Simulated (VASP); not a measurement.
# Ga5N (P-62m) in VASP: single point with PBE+D3(BJ)

Aim: the single point of Ga5N with PBE+D3(BJ).

All numbers are computed with VASP 6.6.1; they aren't measurements. Logs are shortened: lines on timing, memory, paths and dates and some standing lists are left out, and cuts for length are marked.

## 1. The cell of the first run

The structure is hexagonal, space group P-62m (No. 189). The conventional cell has a = 6.474 Å, b = 6.474 Å, c = 2.833 Å, α = 90.00°, β = 90.00°, γ = 120.00°. Within 3.0 Å of Ga (site symmetry m2m) lie 2 N at 2.19 Å and 8 Ga at 2.82 to 2.90 Å. Ga (site symmetry -6) has 11 Ga at 2.82 to 3.74 Å and 3 N at 3.74 Å within 3.8 Å. N (site symmetry -62m) has 6 Ga at 2.19 Å and 2 N at 2.83 Å within 2.9 Å.

## 2. Single point, PBE+D3(BJ)

The input, INCAR:

```
SYSTEM = Ga5N
PREC = Accurate
ENCUT = 600
EDIFF = 1E-6
ISMEAR = 0
SIGMA = 0.1
LREAL = .FALSE.
LASPH = .TRUE.
NELM = 120
ALGO = Normal
ISIF = 2
LWAVE = .FALSE.
LCHARG = .TRUE.
GGA = PE
IVDW = 12
LELF = .TRUE.
LVHAR = .TRUE.
NBANDS = 44
GGA_COMPAT = .FALSE.
```

The input, KPOINTS:

```
regular mesh
0
G
  12 12 8
  0 0 0
```

The input, POSCAR:

```
Ga5N
1.0
    6.4738511735      0.0000000000      0.0000000000
   -3.2369255867      5.6065195765      0.0000000000
    0.0000000000      0.0000000000      2.8327458605
Ga N
5 1
Direct
    0.7413466500      0.7413466500      0.0000000000
    0.3333333333      0.6666666667      0.5000000000
    0.0000000000      0.2586533500      0.0000000000
    0.2586533500      0.0000000000      0.0000000000
    0.6666666667      0.3333333333      0.5000000000
    0.0000000000      0.0000000000      0.5000000000
```

Potentials or basis: VASP PAW PBE potentials, release 64 (Ga_d, N).

Run with:

```sh
$ cat potpaw_PBE.64/Ga_d/POTCAR potpaw_PBE.64/N/POTCAR > POTCAR
$ mpirun -np 1 vasp_std > vasp.out
```

OUTCAR:

```text
SYSTEM = Ga5N
   PREC = Accurate
   ENCUT = 600
   EDIFF = 1E-6
   ISMEAR = 0
   LREAL = .FALSE.
   LASPH = .TRUE.
   NELM = 120
   ISIF = 2
   GGA = PE
   IVDW = 12
 IVDW          = 12

 ion  position               nearest neighbor table
   1  0.741  0.741  0.000-   6 2.19   6 2.19   5 2.82   5 2.82   2 2.82   2 2.82   3 2.90   4 2.90

   2  0.333  0.667  0.500-   4 2.82   4 2.82   3 2.82   3 2.82   1 2.82   1 2.82
   3  0.000  0.259  0.000-   6 2.19   6 2.19   5 2.82   5 2.82   2 2.82   2 2.82   1 2.90   4 2.90

   4  0.259  0.000  0.000-   6 2.19   6 2.19   2 2.82   2 2.82   5 2.82   5 2.82   3 2.90   1 2.90

   5  0.667  0.333  0.500-   3 2.82   3 2.82   4 2.82   4 2.82   1 2.82   1 2.82
   6  0.000  0.000  0.500-   3 2.19   3 2.19   1 2.19   1 2.19   4 2.19   4 2.19

  LATTYP: Found a hexagonal cell.
 ALAT       =     6.4738511735
 C/A-ratio  =     0.4375673435

  Lattice vectors:

 A1 = (   6.4738511735,   0.0000000000,   0.0000000000)
 A2 = (  -3.2369255867,   5.6065195765,   0.0000000000)
 A3 = (   0.0000000000,   0.0000000000,   2.8327458605)

Analysis of symmetry for initial positions (statically):
=====================================================================
 Subroutine PRICEL returns:
 Original cell was already a primitive cell.

 Routine SETGRP: Setting up the symmetry group for a
 hexagonal supercell.

 Subroutine GETGRP returns: Found 12 space group operations
 (whereof 12 operations were pure point group operations)
 out of a pool of 24 trial point group operations.

The static configuration has the point symmetry D_3h.

Analysis of symmetry for dynamics (positions and initial velocities):
=====================================================================
 Subroutine PRICEL returns:
 Original cell was already a primitive cell.

 Routine SETGRP: Setting up the symmetry group for a
 hexagonal supercell.

 Subroutine GETGRP returns: Found 12 space group operations
 (whereof 12 operations were pure point group operations)
 out of a pool of 24 trial point group operations.

The dynamic configuration has the point symmetry D_3h.

 Subroutine INISYM returns: Found 12 space group operations
 (whereof 12 operations are pure point group operations),
 and found     1 'primitive' translations

----------------------------------------------------------------------------------------

                                     Primitive cell

  volume of cell :     102.8167

  direct lattice vectors                    reciprocal lattice vectors
     6.473851173  0.000000000  0.000000000     0.154467561  0.089181888  0.000000000
    -3.236925587  5.606519577  0.000000000     0.000000000  0.178363776  0.000000000
     0.000000000  0.000000000  2.832745861     0.000000000  0.000000000  0.353014372

  length of vectors
     6.473851173  6.473851173  2.832745861     0.178363776  0.178363776  0.353014372

  position of ions in fractional coordinates (direct lattice)
     0.741346650  0.741346650  0.000000000
     0.333333333  0.666666667  0.500000000
     1.000000000  0.258653350  0.000000000
     0.258653350  0.000000000  0.000000000
     0.666666667  0.333333333  0.500000000
     0.000000000  0.000000000  0.500000000

  ion indices of the primitive-cell ions
   primitive index   ion index
                 1           1
                 2           2
                 3           3
                 4           4
                 5           5
                 6           6

----------------------------------------------------------------------------------------

 KPOINTS: regular mesh

Automatic generation of k-mesh.
 Grid dimensions read from file:
 generate k-points for:   12   12    8

 Generating k-lattice:

  Cartesian coordinates                     Fractional coordinates (reciprocal lattice)
     0.012872297  0.007431824  0.000000000     0.083333333 -0.000000000  0.000000000
     0.000000000  0.014863648  0.000000000     0.000000000  0.083333333  0.000000000
     0.000000000  0.000000000  0.044126796     0.000000000  0.000000000  0.125000000

  Length of vectors
     0.014863648  0.014863648  0.044126796

  Shift w.r.t. Gamma in fractional coordinates (k-lattice)
     0.000000000  0.000000000  0.000000000

 Subroutine IBZKPT returns following result:
 ===========================================

 Found     95 irreducible k-points:

 Following reciprocal coordinates:
            Coordinates               Weight
  0.000000  0.000000  0.000000      1.000000
  0.083333  0.000000  0.000000      6.000000
  0.166667 -0.000000  0.000000      6.000000
  0.250000  0.000000  0.000000      6.000000
  0.333333  0.000000  0.000000      6.000000
  0.416667  0.000000  0.000000      6.000000
[... 16 lines left out ...]
  0.250000  0.000000  0.125000     12.000000
  0.333333  0.000000  0.125000     12.000000
 [... further k-points ...]
   k-points           NKPTS =     95   k-points in BZ     NKDIM =     95   number of bands    NBANDS=     44
   number of dos      NEDOS =    301   number of ions     NIONS =      6
   total plane-waves  NPLWV =  69984
   dimension x,y,z NGX =    54 NGY =   54 NGZ =   24
   dimension x,y,z NGXF=   108 NGYF=  108 NGZF=   48
   ions per type =               5   1
   NGX,Y,Z   is equivalent  to a cutoff of  13.87, 13.87, 14.08 a.u.
   NGXF,Y,Z  is equivalent  to a cutoff of  27.73, 27.73, 28.17 a.u.
 SYSTEM =  Ga5N
   PREC   = accura    normal or accurate (medium, high low for compatibility)
   ISTART =      0    job   : 0-new  1-cont  2-samecut
   ICHARG =      2    charge: 1-file 2-atom 10-const
   ISPIN  =      1    spin polarized calculation?
   LNONCOLLINEAR =      F non collinear calculations
   LSORBIT =      F    spin-orbit coupling
   LASPH  =      T    aspherical Exc in radial PAW
   ENCUT  =  600.0 eV  44.10 Ry    6.64 a.u.  12.93 12.93  5.66*2*pi/ulx,y,z
   NELM   =    120;   NELMIN=  2; NELMDL= -5     # of ELM steps
   EDIFF  = 0.1E-05   stopping-criterion for ELM
   LREAL  =      F    real-space projection
   EDIFFG = 0.1E-04   stopping-criterion for IOM
   NSW    =      0    number of steps for IOM
   IBRION =     -1    ionic relax: 0-MD 1-quasi-New 2-CG
   NFREE  =      0    steps in history (QN), initial steepest desc. (CG)
   ISIF   =      2    stress and relaxation
   ISYM   =      2    0-nonsym 1-usesym 2-fastsym
   POTIM  = 0.5000    time-step for ionic-motion
   TEBEG  =    0.0;   TEEND  =   0.0 temperature during run
   PSTRESS=    0.0 pullay stress
   NELECT =      70.0000    total number of electrons
   NUPDOWN=      -1.0000    fix difference up-down
   EMIN   =  10.00;   EMAX   =-10.00  energy-range for DOS
   EFERMI =   0.00;   METHOD = LEGACY
   ISMEAR =     0;   SIGMA  =   0.10  broadening in eV -4-tet -1-fermi 0-gaus
   EFERMI_NEDOS =   21; number of points for ismear=-14 and -15
   IALGO  =     38    algorithm
   IMIX   =      4    mixing-type and parameters
     AMIX     =   0.40;   BMIX     =  1.00
     AMIX_MAG =   1.60;   BMIX_MAG =  1.00
  volume/ion in A,a.u.               =      17.14       115.64
  Fermi-wavevector in a.u.,A,eV,Ry     =   1.440189  2.721563 28.220464  2.074146
  Thomas-Fermi vector in A             =   2.558961
   LORBIT       =      0    0 simple, 1 ext, 2 COOP (PROOUT), +10 PAW based schemes
   GGA     = PE    functional components
   LHFCALC =     F    Hartree Fock is set to
   AEXX    =    0.0000 exact exchange contribution
   IVDW    =    12    specifies the selected vdW correction
   LEPSILON=     F    determine dielectric tensor
   LRPA    =     F    only Hartree local field effects (RPA)
 non-spin polarized calculation
 Gauss-broadening in eV      SIGMA  =   0.10
  energy-cutoff  :      600.00
  volume of cell :      102.82
 maximum number of plane-waves:      3462
 NGX is ok and might be reduce to    54

 number of electron      69.9999987 magnetization

 Free energy of the ion-electron system (eV)
  ---------------------------------------------------
  ext. energy  EPLUGINS =         0.00000000
  ---------------------------------------------------
  free energy    TOTEN  =       -21.66171732 eV

  energy without entropy =      -21.64811171  energy(sigma->0) =      -21.65491451

 E-fermi :   5.3358     XC(G=0): -10.8936

 val. band max:        5.3326905850   @ k =   0.2500   0.1667   0.3750
 cond. band min:       5.3455520490   @ k =   0.1667   0.1667   0.2500
 fundamental gap:      0.0128614639
 Fermi energy:         5.3357644033

 k-point     1 :       0.0000    0.0000    0.0000
  band No.  band energies     occupation
      1     -10.9157      2.00000
      2      -9.7899      2.00000
      3      -9.7231      2.00000
      4      -9.7231      2.00000
      5      -9.6628      2.00000
      6      -9.6600      2.00000
[... 36 lines left out ...]
     43      13.2066      0.00000
     44      13.9576      0.00000

 k-point     2 :       0.0833    0.0000    0.0000
  band No.  band energies     occupation
      1     -10.9149      2.00000
      2      -9.7891      2.00000
      3      -9.7258      2.00000
      4      -9.7238      2.00000
      5      -9.6647      2.00000
      6      -9.6609      2.00000
[... 36 lines left out ...]
     43      13.2114      0.00000
     44      14.1737      0.00000

 k-point     3 :       0.1667   -0.0000    0.0000
  band No.  band energies     occupation
      1     -10.9125      2.00000
      2      -9.7865      2.00000
      3      -9.7325      2.00000
      4      -9.7261      2.00000
      5      -9.6645      2.00000
      6      -9.6625      2.00000
[... 36 lines left out ...]
     43      13.2281      0.00000
     44      14.4994      0.00000

 k-point     4 :       0.2500    0.0000    0.0000
  band No.  band energies     occupation
      1     -10.9092      2.00000
      2      -9.7824      2.00000
      3      -9.7407      2.00000
      4      -9.7304      2.00000
      5      -9.6646      2.00000
      6      -9.6612      2.00000
[... 882 lines left out ...]
     43      12.3247      0.00000
     44      12.5704      0.00000

 k-point    23 :       0.2500    0.0000    0.1250
  band No.  band energies     occupation
      1     -10.8240      2.00000
      2      -9.7375      2.00000
      3      -9.6984      2.00000
      4      -9.6869      2.00000
      5      -9.6632      2.00000
      6      -9.6439      2.00000
[... 36 lines left out ...]
     43      12.1156      0.00000
     44      12.7612      0.00000

 k-point    24 :       0.3333    0.0000    0.1250
  band No.  band energies     occupation
      1     -10.8218      2.00000
      2      -9.7311      2.00000
      3      -9.7048      2.00000
      4      -9.6929      2.00000
      5      -9.6643      2.00000
      6      -9.6418      2.00000
[... 36 lines left out ...]
     43      11.9323      0.00000
     44      12.6078      0.00000

 [... further k-points ...]

------------------------ aborting loop because EDIFF is reached ----------------------------------------

 Edisp (eV)   -1.64834

 E8    (eV) :    -0.7465

  FORCE on cell =-STRESS in cart. coord.  units (eV):
  Direction    XX          YY          ZZ          XY          YZ          ZX
  --------------------------------------------------------------------------------------
  -------------------------------------------------------------------------------------
  Total      -1.64392    -1.64392    -1.61737    -0.00000    -0.00000    -0.00000
  in kB     -25.61689   -25.61689   -25.20324    -0.00000    -0.00000    -0.00000
  external pressure =      -25.48 kB  Pullay stress =        0.00 kB

 VOLUME and BASIS-vectors are now :
 -----------------------------------------------------------------------------
  energy-cutoff  :      600.00
  volume of cell :      102.82
      direct lattice vectors                 reciprocal lattice vectors
     6.473851173  0.000000000  0.000000000     0.154467561  0.089181888  0.000000000
    -3.236925587  5.606519577  0.000000000     0.000000000  0.178363776  0.000000000
     0.000000000  0.000000000  2.832745861     0.000000000  0.000000000  0.353014372

 POSITION                                       TOTAL-FORCE (eV/Angst)
 -----------------------------------------------------------------------------------
      2.39968      4.15637      0.00000        -0.014751     -0.025550      0.000000
     -0.00000      3.73768      1.41637        -0.000000     -0.000000     -0.000000
     -0.83724      1.45015      0.00000        -0.014751      0.025550     -0.000000
      1.67448      0.00000      0.00000         0.029503     -0.000000     -0.000000
      3.23693      1.86884      1.41637         0.000000     -0.000000     -0.000000
      0.00000      0.00000      1.41637         0.000000      0.000000     -0.000000
 -----------------------------------------------------------------------------------
    total drift:                               -0.000000     -0.000001      0.000000

  FREE ENERGIE OF THE ION-ELECTRON SYSTEM (eV)
  ---------------------------------------------------
  free  energy   TOTEN  =       -23.3100590743 eV

  energy  without entropy=      -23.2964534662  energy(sigma->0) =      -23.30325627
```

It took 15 min on 1 thread of Oxide Virtual Turin-like, shared host; peak memory 0.49 GiB.

Results:

| Property | Result |
| --- | --- |
| Free energy | -23.3101 eV |
| Pressure | -2.5 GPa |
| Largest force | 0.030 eV/Å |
| Band gap on the k mesh | zero (bands 35 and 36 overlap by 2.09 eV) |
| Dispersion energy per atom | -0.275 eV |

Forces in eV/Å, atoms in the order of the input:
```
Ga  -0.015 -0.026  0.000
Ga   0.000  0.000  0.000
Ga  -0.015  0.026  0.000
Ga   0.030  0.000  0.000
Ga   0.000  0.000  0.000
N    0.000  0.000  0.000
```
